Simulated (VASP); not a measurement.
Input of a VASP 6.6.1 run:

Contents of INCAR:

```
SYSTEM = LiTaO3
PREC     = Accurate       ! precision mode
ENCUT    = 750            ! plane-wave cutoff, eV
EDIFF    = 1E-6           ! SCF threshold, eV
ISMEAR   = 0              ! smearing method
SIGMA    = 0.02           ! smearing width, eV
LREAL    = .FALSE.        ! projectors in reciprocal space
LASPH    = .TRUE.         ! aspherical terms in the spheres
NELM     = 120            ! most SCF steps
ALGO     = Normal         ! electronic algorithm
ISIF     = 2              ! what is computed and relaxed
LWAVE    = .FALSE.        ! write WAVECAR
LCHARG   = .FALSE.        ! write CHGCAR
GGA      = PS             ! functional
NBANDS   = 43             ! bands
GGA_COMPAT= .FALSE.
```

The input KPOINTS:

```
Automatic mesh
0
G
  6 6 6
  0 0 0
```

Contents of POSCAR:

```
LiTaO3
1.0
    2.5694762799      1.4834878202      4.5882932436
   -2.5694762799      1.4834878202      4.5882932436
    0.0000000000     -2.9669756454      4.5882932420
Li Ta O
2 2 6
Direct
    0.7172193712      0.7172193712      0.7172193712
    0.2172193712      0.2172193712      0.2172193712
    1.0003855747      1.0003855747      1.0003855747
    0.5003855747      0.5003855747      0.5003855747
    0.2742487078      0.6348915329      0.8821548135
    0.6348915329      0.8821548135      0.2742487078
    0.8821548135      0.2742487078      0.6348915329
    0.3821548135      0.1348915329      0.7742487078
    0.7742487078      0.3821548135      0.1348915329
    0.1348915329      0.7742487078      0.3821548135
```

Potentials or basis: VASP PAW PBE potentials, release 64 (Li_sv, Ta_pv, O).

Run with:

```console
$ cat potpaw_PBE.64/Li_sv/POTCAR potpaw_PBE.64/Ta_pv/POTCAR potpaw_PBE.64/O/POTCAR > POTCAR
$ mpirun -np 1 vasp_std > vasp.out
```

**Question.** Predict the band gap on the k mesh.

**Answer.** 3.75 eV (least direct gap 3.77 eV).

**Question.** Estimate the largest force.

**Answer.** 0.076 eV/Å.

**Question.** Predict the pressure.

**Answer.** 0.8 GPa.

Forces in eV/Å, atoms in the order of the input:
```
Li   0.000  0.000  0.000
Li   0.000  0.000  0.000
Ta   0.000  0.000  0.074
Ta   0.000  0.000  0.074
O    0.070 -0.018 -0.025
O   -0.051 -0.051 -0.025
O   -0.019  0.070 -0.025
O    0.051 -0.051 -0.025
O    0.019  0.070 -0.025
O   -0.070 -0.018 -0.025
```

Caveat: the PAW data sets were made with another functional, which shifts forces and pressure a little; spin-orbit coupling is left out, which moves the levels of the heavy elements. A k mesh can miss the band edges.

Timing: the PBEsol single point behind this (10 atoms in its input) took 9.6 min (wall time) on one MPI rank of virtual AMD Turin. The host was shared with other jobs.
